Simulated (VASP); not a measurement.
# Pd in VASP: notebook

The runs below take Pd through single point, relaxation of cell and atoms, with RPBE, PBE.

All numbers are computed with VASP 6.6.1; they aren't measurements. Logs are shortened: lines on timing, memory, paths and dates and some standing lists are left out, and cuts for length are marked.

### 1 The cell of the first run

The cell holds a slab with vacuum, 1 atom: a = 2.540 Å, b = 2.540 Å, c = 16.000 Å, α = 90.00°, β = 90.00°, γ = 90.00°.

### 2 Single point, RPBE

INCAR reads:

```
ALGO = Normal
DIPOL = 0.5 0.5 0.500
EDIFF = 1E-6
ENCUT = 400
GGA = RP
GGA_COMPAT = False
IDIPOL = 3
ISIF = 2
ISMEAR = -1
LASPH = True
LCHARG = True
LDIPOL = True
LELF = True
LREAL = False
LVACPOTAV = True
LVHAR = True
LWAVE = False
NBANDS = 11
NELM = 120
NELMDL = -8
PREC = Accurate
SIGMA = 0.05
```

KPOINTS reads:

```
k-points
0
Gamma
  18 18 1
```

POSCAR reads:

```
Pd
1.0
    2.5402966558      0.0000000000      0.0000000000
    0.0000000000      2.5402966558      0.0000000000
    0.0000000000      0.0000000000     16.0000000000
Pd
1
Direct
    0.0000000000      0.0000000000      0.5000000000
```

Potentials or basis: VASP PAW PBE potentials, release 64 (Pd).

Started as:

```bash
$ cat potpaw_PBE.64/Pd/POTCAR > POTCAR
$ mpirun -np 1 vasp_std > vasp.out
```

OUTCAR:

```text
EDIFF = 1E-6
   ENCUT = 400
   GGA = RP
   ISIF = 2
   ISMEAR = -1
   LASPH = True
   LREAL = False
   NELM = 120
   NELMDL = -8
   PREC = Accurate

 ion  position               nearest neighbor table
   1  0.000  0.000  0.500-

  LATTYP: Found a simple tetragonal cell.
 ALAT       =     2.5402966558
 C/A-ratio  =     6.2984769765

  Lattice vectors:

 A1 = (   2.5402966558,   0.0000000000,   0.0000000000)
 A2 = (   0.0000000000,   2.5402966558,   0.0000000000)
 A3 = (   0.0000000000,   0.0000000000,  16.0000000000)

Analysis of symmetry for initial positions (statically):
=====================================================================
 Subroutine PRICEL returns:
 Original cell was already a primitive cell.

 Routine SETGRP: Setting up the symmetry group for a
 simple tetragonal supercell.

 Subroutine GETGRP returns: Found 16 space group operations
 (whereof 16 operations were pure point group operations)
 out of a pool of 16 trial point group operations.

The static configuration has the point symmetry D_4h.

Analysis of symmetry for dynamics (positions and initial velocities):
=====================================================================
 Subroutine PRICEL returns:
 Original cell was already a primitive cell.

 Routine SETGRP: Setting up the symmetry group for a
 simple tetragonal supercell.

 Subroutine GETGRP returns: Found 16 space group operations
 (whereof 16 operations were pure point group operations)
 out of a pool of 16 trial point group operations.

The dynamic configuration has the point symmetry D_4h.

 Subroutine INISYM returns: Found 16 space group operations
 (whereof 16 operations are pure point group operations),
 and found     1 'primitive' translations

----------------------------------------------------------------------------------------

                                     Primitive cell

  volume of cell :     103.2497

  direct lattice vectors                    reciprocal lattice vectors
     2.540296656  0.000000000  0.000000000     0.393654811  0.000000000  0.000000000
     0.000000000  2.540296656  0.000000000     0.000000000  0.393654811  0.000000000
     0.000000000  0.000000000 16.000000000     0.000000000  0.000000000  0.062500000

  length of vectors
     2.540296656  2.540296656 16.000000000     0.393654811  0.393654811  0.062500000

  position of ions in fractional coordinates (direct lattice)
     0.000000000  0.000000000  0.500000000

  ion indices of the primitive-cell ions
   primitive index   ion index
                 1           1

----------------------------------------------------------------------------------------

 KPOINTS: k-points

Automatic generation of k-mesh.
 Grid dimensions read from file:
 generate k-points for:   18   18    1

 Generating k-lattice:

  Cartesian coordinates                     Fractional coordinates (reciprocal lattice)
     0.021869712  0.000000000  0.000000000     0.055555556  0.000000000  0.000000000
     0.000000000  0.021869712  0.000000000     0.000000000  0.055555556  0.000000000
     0.000000000  0.000000000  0.062500000     0.000000000  0.000000000  1.000000000

  Length of vectors
     0.021869712  0.021869712  0.062500000

  Shift w.r.t. Gamma in fractional coordinates (k-lattice)
     0.000000000  0.000000000  0.000000000

 Subroutine IBZKPT returns following result:
 ===========================================

 Found     55 irreducible k-points:

 Following reciprocal coordinates:
            Coordinates               Weight
  0.000000  0.000000  0.000000      1.000000
  0.055556  0.000000  0.000000      4.000000
  0.111111  0.000000  0.000000      4.000000
  0.166667  0.000000  0.000000      4.000000
  0.222222  0.000000  0.000000      4.000000
  0.277778  0.000000  0.000000      4.000000
[... 16 lines left out ...]
  0.277778  0.111111  0.000000      8.000000
  0.333333  0.111111  0.000000      8.000000
 [... further k-points ...]
   k-points           NKPTS =     55   k-points in BZ     NKDIM =     55   number of bands    NBANDS=     11
   number of dos      NEDOS =    301   number of ions     NIONS =      1
   total plane-waves  NPLWV =  34992
   dimension x,y,z NGX =    18 NGY =   18 NGZ =  108
   dimension x,y,z NGXF=    36 NGYF=   36 NGZF=  216
   ions per type =               1
   NGX,Y,Z   is equivalent  to a cutoff of  11.78, 11.78, 11.22 a.u.
   NGXF,Y,Z  is equivalent  to a cutoff of  23.56, 23.56, 22.44 a.u.
 SYSTEM =  unknown system
   PREC   = accura    normal or accurate (medium, high low for compatibility)
   ISTART =      0    job   : 0-new  1-cont  2-samecut
   ICHARG =      2    charge: 1-file 2-atom 10-const
   ISPIN  =      1    spin polarized calculation?
   LNONCOLLINEAR =      F non collinear calculations
   LSORBIT =      F    spin-orbit coupling
   LASPH  =      T    aspherical Exc in radial PAW
   ENCUT  =  400.0 eV  29.40 Ry    5.42 a.u.   4.14  4.14 26.09*2*pi/ulx,y,z
   NELM   =    120;   NELMIN=  2; NELMDL= -8     # of ELM steps
   EDIFF  = 0.1E-05   stopping-criterion for ELM
   LREAL  =      F    real-space projection
   EDIFFG = 0.1E-04   stopping-criterion for IOM
   NSW    =      0    number of steps for IOM
   IBRION =     -1    ionic relax: 0-MD 1-quasi-New 2-CG
   NFREE  =      0    steps in history (QN), initial steepest desc. (CG)
   ISIF   =      2    stress and relaxation
   ISYM   =      2    0-nonsym 1-usesym 2-fastsym
   POTIM  = 0.5000    time-step for ionic-motion
   TEBEG  =    0.0;   TEEND  =   0.0 temperature during run
   PSTRESS=    0.0 pullay stress
   NELECT =      10.0000    total number of electrons
   NUPDOWN=      -1.0000    fix difference up-down
   EMIN   =  10.00;   EMAX   =-10.00  energy-range for DOS
   EFERMI =   0.00;   METHOD = LEGACY
   ISMEAR =    -1;   SIGMA  =   0.05  broadening in eV -4-tet -1-fermi 0-gaus
   EFERMI_NEDOS =   21; number of points for ismear=-14 and -15
   IALGO  =     38    algorithm
   IMIX   =      4    mixing-type and parameters
     AMIX     =   0.40;   BMIX     =  1.00
     AMIX_MAG =   1.60;   BMIX_MAG =  1.00
  volume/ion in A,a.u.               =     103.25       696.76
  Fermi-wavevector in a.u.,A,eV,Ry     =   0.751817  1.420727  7.690395  0.565228
  Thomas-Fermi vector in A             =   1.848885
   LORBIT       =      0    0 simple, 1 ext, 2 COOP (PROOUT), +10 PAW based schemes
   GGA     = RP    functional components
   LHFCALC =     F    Hartree Fock is set to
   AEXX    =    0.0000 exact exchange contribution
   IVDW    =     0    specifies the selected vdW correction
   LEPSILON=     F    determine dielectric tensor
   LRPA    =     F    only Hartree local field effects (RPA)
 non-spin polarized calculation
  energy-cutoff  :      400.00
  volume of cell :      103.25
 maximum number of plane-waves:      1900
 NGX is ok and might be reduce to    18
   NGX =  9   NGY =  9   NGZ = 53

 number of electron      10.0000000 magnetization

 dipolmoment           0.000000      0.000000     -0.000000 electrons x Angstroem

 number of electron       9.9999999 magnetization

 dipolmoment           0.000000      0.000000      0.000000 electrons x Angstroem

 Free energy of the ion-electron system (eV)
  ---------------------------------------------------
  ext. energy  EPLUGINS =         0.00000000
  ---------------------------------------------------
  free energy    TOTEN  =        -3.45199265 eV

  energy without entropy =       -3.43001117  energy(sigma->0) =       -3.44100191

 E-fermi :  -3.3230     XC(G=0):  -2.9209

 val. band max:       -3.3336646220   @ k =   0.3889   0.0556   0.0000
 cond. band min:      -3.3119429322   @ k =   0.2778   0.0000   0.0000
 fundamental gap:      0.0217216899
 Fermi energy:        -3.3230201601

 k-point     1 :       0.0000    0.0000    0.0000
  band No.  band energies     occupation
      1      -7.9210      2.00000
      2      -7.7623      2.00000
      3      -4.8346      2.00000
      4      -3.4579      1.87374
      5      -3.4579      1.87374
      6      -2.9162      0.00059
      7      -1.2560      0.00000
      8       1.8439      0.00000
      9       2.6253      0.00000
     10       3.0179      0.00000
     11       5.1745      0.00000

 k-point     2 :       0.0556    0.0000    0.0000
  band No.  band energies     occupation
      1      -7.8459      2.00000
      2      -7.6877      2.00000
      3      -4.8018      2.00000
      4      -3.6241      1.99516
      5      -3.4506      1.85524
      6      -2.9744      0.00187
      7      -1.0824      0.00000
      8       1.9133      0.00000
      9       2.7070      0.00000
     10       3.0870      0.00000
     11       5.2560      0.00000

 k-point     3 :       0.1111    0.0000    0.0000
  band No.  band energies     occupation
      1      -7.7395      2.00000
      2      -7.3529      2.00000
      3      -4.7039      2.00000
      4      -4.0166      2.00000
      5      -3.4292      1.78642
      6      -3.1386      0.04876
      7      -0.6562      0.00000
      8       2.1217      0.00000
      9       2.9487      0.00000
     10       3.2944      0.00000
     11       5.4981      0.00000

 k-point     4 :       0.1667    0.0000    0.0000
  band No.  band energies     occupation
      1      -7.6259      2.00000
      2      -6.7599      2.00000
      3      -4.5422      2.00000
      4      -4.4909      2.00000
      5      -3.3963      1.62464
      6      -3.3813      1.52468
      7      -0.0932      0.00000
      8       2.4688      0.00000
      9       3.3429      0.00000
     10       3.6401      0.00000
     11       5.8938      0.00000
[... 239 lines left out ...]
 k-point    22 :       0.2222    0.1111    0.0000
  band No.  band energies     occupation
      1      -7.0436      2.00000
      2      -5.9424      2.00000
      3      -4.9314      2.00000
      4      -4.3689      2.00000
      5      -3.7461      1.99958
      6      -3.6240      1.99515
      7       1.0053      0.00000
      8       3.2365      0.00000
      9       4.2018      0.00000
     10       4.4058      0.00000
     11       6.7593      0.00000

 k-point    23 :       0.2778    0.1111    0.0000
  band No.  band energies     occupation
      1      -6.9021      2.00000
      2      -5.3429      2.00000
      3      -5.2346      2.00000
      4      -4.4015      2.00000
      5      -3.6953      1.99883
      6      -3.3609      1.36195
      7       1.7282      0.00000
      8       3.8627      0.00000
      9       4.8734      0.00000
     10       5.0304      0.00000
     11       7.4319      0.00000

 k-point    24 :       0.3333    0.1111    0.0000
  band No.  band energies     occupation
      1      -6.7623      2.00000
      2      -5.6941      2.00000
      3      -4.9628      2.00000
      4      -4.2770      2.00000
      5      -3.6426      1.99665
      6      -2.6409      0.00000
      7       2.5427      0.00000
      8       4.6226      0.00000
      9       5.6706      0.00000
     10       5.7834      0.00000
     11       7.2120      0.00000

 [... further k-points ...]

------------------------ aborting loop because EDIFF is reached ----------------------------------------

  FORCE on cell =-STRESS in cart. coord.  units (eV):
  Direction    XX          YY          ZZ          XY          YZ          ZX
  --------------------------------------------------------------------------------------
  -------------------------------------------------------------------------------------
  Total        0.4071227      0.4071227     -0.0554850      0.0000000     -0.0000000      0.0000000
  in kB        6.3175260      6.3175260     -0.8609879      0.0000000     -0.0000000      0.0000000
  external PRESSURE =       3.9246880 kB  Pullay stress =       0.0000000 kB

 VOLUME and BASIS-vectors are now :
 -----------------------------------------------------------------------------
  energy-cutoff  :      400.00
  volume of cell :      103.25
      direct lattice vectors                 reciprocal lattice vectors
     2.540296656  0.000000000  0.000000000     0.393654811  0.000000000  0.000000000
     0.000000000  2.540296656  0.000000000     0.000000000  0.393654811  0.000000000
     0.000000000  0.000000000 16.000000000     0.000000000  0.000000000  0.062500000

 POSITION                                       TOTAL-FORCE (eV/Angst)
 -----------------------------------------------------------------------------------
      0.00000      0.00000      8.00000         0.000000      0.000000      0.000000
 -----------------------------------------------------------------------------------
    total drift:                                0.000000     -0.000000      0.000000

  FREE ENERGIE OF THE ION-ELECTRON SYSTEM (eV)
  ---------------------------------------------------
  free  energy   TOTEN  =        -3.4519926509 eV

  energy  without entropy=       -3.4300111677  energy(sigma->0) =       -3.44100191

 vacuum level on the upper side and lower side of the slab         2.225         2.225
```

Wall time 41 s (1 thread of Intel Xeon 8481C, shared host); peak memory 0.2 GiB.

What came out:

| Property | Result |
| --- | --- |
| Free energy | -3.4520 eV |
| Band gap on the k mesh | zero (bands 5 and 6 overlap by 2.01 eV) |

Caveat: the PAW data sets were made with another functional, which shifts forces and pressure a little.

### 3 Relaxation of cell and atoms, PBE

This run uses another cell than the first one.

INCAR reads:

```
SYSTEM = Pd
PREC = Accurate
ENCUT = 500
EDIFF = 1E-7
ISMEAR = -1
SIGMA = 0.05
LREAL = .False.
LASPH = .True.
NELM = 120
ALGO = Normal
ISIF = 3
LWAVE = .False.
LCHARG = .False.
LDIPOL = .True.
IDIPOL = 3
DIPOL = 0.5 0.5 0.462
GGA = PE
IBRION = 2
NSW = 32
EDIFFG = -0.01
GGA_COMPAT = .False.
NELMIN = 4
NELMDL = -8
```

KPOINTS reads:

```
regular mesh
0
Gamma
  14 14 1
  0 0 0
```

POSCAR reads:

```
Pd
1.0
    2.5402966558      0.0000000000      0.0000000000
    0.0000000000      2.5402966558      0.0000000000
    0.0000000000      0.0000000000     23.8000000000
Pd
1
Direct
    0.0000000000      0.0000000000      0.4621848740
```

Potentials or basis: VASP PAW PBE potentials, release 64 (Pd).

Started as:

```bash
$ cat potpaw_PBE.64/Pd/POTCAR > POTCAR
$ mpirun -np 1 vasp_std > vasp.out
```

It took 1.7 min on 1 thread of Intel Xeon 8481C, shared host; peak memory 0.28 GiB.

Results (log left out):

```
Free energy                           : -3.8757 eV
Relaxed cell                          : a = 2.536 Å, b = 2.536 Å, c = 23.798 Å, α = 90.00°, β = 90.00°, γ = 90.00°
Space group after relaxing (to 0.1 Å) : P4/mmm (No. 123)
Energy gained by relaxing             : 0.1 meV/atom
Ionic steps                           : 3
Band gap on the k mesh                : zero (bands 5 and 6 overlap by 1.99 eV)
```

Step by step:
```csv
step,energy change (eV),largest force (eV/Å),pressure (GPa),volume (Å³)
1,0.0000,0.0000,-0.05,153.58
2,0.0000,0.0000,0.05,152.48
3,-0.0001,0.0000,0.00,153.03
```

Final structure:
```cif
data_structure
_symmetry_space_group_name_H-M 'P 1'
_symmetry_Int_Tables_number 1
_cell_length_a 2.5359
_cell_length_b 2.5359
_cell_length_c 23.7980
_cell_angle_alpha 90.000
_cell_angle_beta 90.000
_cell_angle_gamma 90.000
_cell_volume 153.03
loop_
_atom_site_label
_atom_site_type_symbol
_atom_site_fract_x
_atom_site_fract_y
_atom_site_fract_z
_atom_site_occupancy
Pd1 Pd 0.00000 0.00000 0.46218 1
```

Levels at points of the mesh, in eV from the Fermi level:
```tsv
k point	band 3	band 4	band 5	band 6	band 7	band 8
(0.00, 0.00, 0.00)	-1.54	-0.13	-0.13	0.41	2.04	5.44
(0.50, 0.00, 0.00)	-1.28	-0.54	0.13	2.68	6.59	7.68
(0.50, 0.50, 0.00)	-2.22	-0.15	1.73	8.53	8.53	13.38
```

### 4 Relaxation of cell and atoms, PBE

This run uses another cell than the first one.

INCAR reads:

```
PREC = Accurate
ENCUT = 500
EDIFF = 1E-7
ISMEAR = -1
SIGMA = 0.05
LREAL = F
LASPH = T
NELM = 120
ALGO = Normal
ISIF = 3
LWAVE = F
LCHARG = F
LDIPOL = T
IDIPOL = 3
DIPOL = 0.5 0.5 0.500
GGA = PE
IBRION = 2
NSW = 80
EDIFFG = -0.01
GGA_COMPAT = F
NELMIN = 4
NELMDL = -8
```

KPOINTS reads:

```
regular mesh
0
Gamma
  12 12 1
```

POSCAR reads:

```
Pd
1.0
    2.7800000000      0.0000000000      0.0000000000
    0.0000000000      2.7800000000      0.0000000000
    0.0000000000      0.0000000000     22.0000000000
Pd
1
Direct
    0.0000000000      0.0000000000      0.5000000000
```

Started as:

```bash
$ cat potpaw_PBE.64/Pd/POTCAR > POTCAR
$ mpirun -np 1 vasp_std > vasp.out
```

Wall time 3.1 min (1 thread of Intel Xeon 8481C, shared host); peak memory 0.27 GiB.

Results (log left out):

```yaml
Free_energy: -3.8670 eV
Relaxed_cell: a = 2.537 Å, b = 2.537 Å, c = 21.992 Å, α = 90.00°, β = 90.00°, γ = 90.00°
Space_group_after_relaxing_to_0.1_Å: P4/mmm (No. 123)
Energy_gained_by_relaxing: 257.0 meV/atom
Ionic_steps: 6
Band_gap_on_the_k_mesh: zero (bands 5 and 6 overlap by 2.00 eV)
```

Step by step:
| step | energy change (eV) | largest force (eV/Å) | pressure (GPa) | volume (Å³) |
| --- | --- | --- | --- | --- |
| 1 | 0.0000 | 0.0000 | -1.51 | 170.02 |
| 2 | -0.2116 | 0.0000 | 1.22 | 132.86 |
| 3 | -0.2570 | 0.0000 | -0.03 | 141.79 |
| 4 | -0.2570 | 0.0000 | 0.03 | 141.25 |
| 5 | -0.2570 | 0.0000 | -0.03 | 141.72 |
| 6 | -0.2570 | 0.0000 | 0.00 | 141.50 |

Final structure:
```
Pd
1.0
     2.53654    0.00000    0.00000
     0.00000    2.53654    0.00000
     0.00000    0.00000   21.99193
Pd
1
Cartesian
  0.0000 2.5365 10.9960
```

Levels at points of the mesh, in eV from the Fermi level:
```tsv
k point	band 3	band 4	band 5	band 6	band 7	band 8
(0.00, 0.00, 0.00)	-1.55	-0.14	-0.14	0.40	2.02	5.42
(0.50, 0.00, 0.00)	-1.29	-0.55	0.12	2.67	6.57	7.66
(0.50, 0.50, 0.00)	-2.23	-0.16	1.70	8.51	8.51	13.56
```

Caveat: the volume moved by over 15 % at a fixed basis, so the end points are rough.

### 5 Overview

| task | level | cell | k mesh | cutoff (eV) | gap on the mesh (eV) | relaxed volume (Å³/atom) |
| --- | --- | --- | --- | --- | --- | --- |
| single point | RPBE | a = 2.540, b = 2.540, c = 16.000 Å, 1 atom | 18 × 18 × 1 | 400 | none | - |
| relaxation of cell and atoms | PBE | relaxed from a = 2.540, b = 2.540, c = 23.800 Å, 1 atom | 14 × 14 × 1 | 500 | none | 153.03 |
| relaxation of cell and atoms | PBE | relaxed from a = 2.780, b = 2.780, c = 22.000 Å, 1 atom | 12 × 12 × 1 | 500 | none | 141.50 |

Alike in all rows: potentials or basis VASP PAW PBE potentials, release 64 (Pd); no spin polarisation; smearing fermi-dirac 0.05 eV.

Caveats: the PAW data sets were made with another functional, which shifts forces and pressure a little (at least some runs); the volume moved by over 15 % at a fixed basis, so the end points are rough (at least some runs).

Total energies depend on the potentials used, so only differences within one code and one set of settings carry meaning.

The gap in the log of VASP goes by the Fermi energy; the results here count the filled bands.